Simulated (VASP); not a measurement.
Input of a VASP 6.6.1 run:

File INCAR:

```
ALGO = Normal
DIPOL = 0.5 0.5 0.646
EDIFF = 1E-6
ENCUT = 400
GGA = PE
GGA_COMPAT = F
IDIPOL = 3
ISIF = 2
ISMEAR = 0
IVDW = 12
LASPH = T
LCHARG = F
LDIPOL = T
LREAL = F
LWAVE = F
NBANDS = 12
NELM = 120
NELMDL = -8
PREC = Accurate
SIGMA = 0.04
```

KPOINTS

```
k-points
0
Gamma
  12 12 1
```

POSCAR

```
As
1.0
    3.6389080912      0.0000000000      0.0000000000
   -1.8194540456      3.1513868490      0.0000000000
    0.0000000000      0.0000000000     22.2200000000
As
2
Direct
    0.6666666667      0.3333333333      0.6145975872
    0.0000000000      0.0000000000      0.6767043286
```

Potentials or basis: VASP PAW PBE potentials, release 64 (As).

The run is started by

```sh
$ cat potpaw_PBE.64/As/POTCAR > POTCAR
$ mpirun -np 1 vasp_std > vasp.out
```

Predict the largest force.

0.082 eV/Å.

Estimate the dispersion energy per atom.

-0.204 eV.

What does it give for the band gap on the k mesh?

1.73 eV (least direct gap 1.86 eV).

Forces in eV/Å, atoms in the order of the input:
```
As   0.000  0.000 -0.082
As   0.000  0.000  0.082
```

The PBE+D3(BJ) single point behind this (2 atoms in its input) needed 42 s on one MPI rank of Intel Xeon 8481C. The host was shared, so the time is rough.
